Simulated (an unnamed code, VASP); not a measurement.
**Nb5O: VASP beside the unnamed code**

```
CELL_PARAMETERS angstrom
4.69724 0.00000 0.00000
-2.34862 4.06792 0.00000
0.00000 0.00000 5.31371
ATOMIC_POSITIONS crystal
Nb 0.33333 0.66667 0.25738
Nb 0.33333 0.66667 0.74262
Nb 0.66667 0.33333 0.74262
Nb 0.66667 0.33333 0.25738
Nb 0.00000 0.00000 0.50000
O 0.00000 0.00000 0.00000
```

Alike in both runs: functional PBE; k mesh 12 × 12 × 8; occupations gaussian, width 0.1 eV; no spin polarisation.

The unnamed code relaxed the structure, and its values are those at the end. VASP's run is a single point on that final structure, the one shown.

```csv
,VASP,unnamed code
version,VASP 6.6.1,unnamed code
potentials or method,"VASP PAW PBE potentials, release 64 (Nb_sv, O)","scalar-relativistic, plane waves, PAW"
plane-wave cutoff (eV),520,420
valence electrons in the cell,71,71
```

The unnamed code gave:

```
gap on the k mesh at the Fermi level (eV) : none
pressure (GPa)                            : 0.0
rms of the force components (eV/Å)        : 0.002
```

Q: Which values does VASP return?

A: gap on the k mesh at the Fermi level (eV): none; pressure (GPa): -0.2; rms of the force components (eV/Å): 0.003.

A gap of «none» marks a metal or a gap that the smearing closes. With one functional, cell and mesh, what is left measures potentials, basis and numerics.

How long it took:

- unnamed code: 128 s of wall time on 1 thread of an Arm Neoverse V1, started by `dft run input.yaml --threads 1 --pin off --max-ram 2560MiB --backend cpu --events-out ev --progress --plain --runs-dir out`.

Each time is that of a single run on a host shared with other jobs, which can slow it. The unnamed code's time covers its whole relaxation, of 5 steps. The unnamed code was a development build.
